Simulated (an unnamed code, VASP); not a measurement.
# Ga2O3: VASP beside the unnamed code

```xyz
10
Lattice="2.4175 1.3957 4.5833 -2.4175 1.3957 4.5833 0.0000 -2.7915 4.5833" Properties=species:S:1:pos:R:3 pbc="T T T"
Ga    0.0000    0.0000   11.7312
Ga    0.0000    0.0000    4.8563
Ga    0.0000    0.0000    2.0186
Ga    0.0000    0.0000    8.8935
O     0.9432   -1.3957    5.7291
O    -1.6804   -0.1190    5.7291
O    -0.9432    1.3957    8.0207
O    -0.7371   -1.5147    8.0207
O     1.6804    0.1190    8.0207
O     0.7371    1.5147    5.7291
```

Change from the starting cell: epitaxial_xy strain -3.0%.

Alike in both runs: task single point; functional r2SCAN; k mesh 6 × 6 × 6; no spin polarisation.

```csv
,VASP,unnamed code
version,VASP 6.6.1,unnamed code
potentials or method,"VASP PAW PBE potentials, release 64 (Ga_d, O)","plane waves, PAW"
plane-wave cutoff (eV),520,500
occupations,"gaussian, width 0.01 eV",fixed
valence electrons in the cell,88,88
```

```tsv
	VASP	unnamed code	unnamed code less VASP
gap on the k mesh at the Fermi level (eV)	3.94	3.95	+0.008
pressure (GPa)	13.0	10.8	-2.23
traceless stress, the component that is largest in VASP (GPa)	-11.06	-10.83	+0.230
rms of the force components (eV/Å)	0.028	0.001	-0.0274
```

VASP's potentials were made for PBE, not for r2SCAN. Atom by atom the forces differ by 0.027 eV/Å (rms over components).

Run times:

|  | VASP | unnamed code |
| --- | --- | --- |
| wall time | not given | 9.7 s |
| run on | 1 core | 2 threads |
| processor | Intel Xeon 6975P-C (Granite Rapids) | AMD EPYC 7R13 (Zen 3) |
| launch command | `mpirun -np 1 vasp_std > vasp.out` | `dft run input.yaml --threads 2 --pin off --max-ram 29491MiB --backend cpu --events-out ev --progress --plain --runs-dir out` |

Each time is that of a single run on a host shared with other jobs, which can slow it. A run may also have computed things that aren't shown. The unnamed code was a development build.
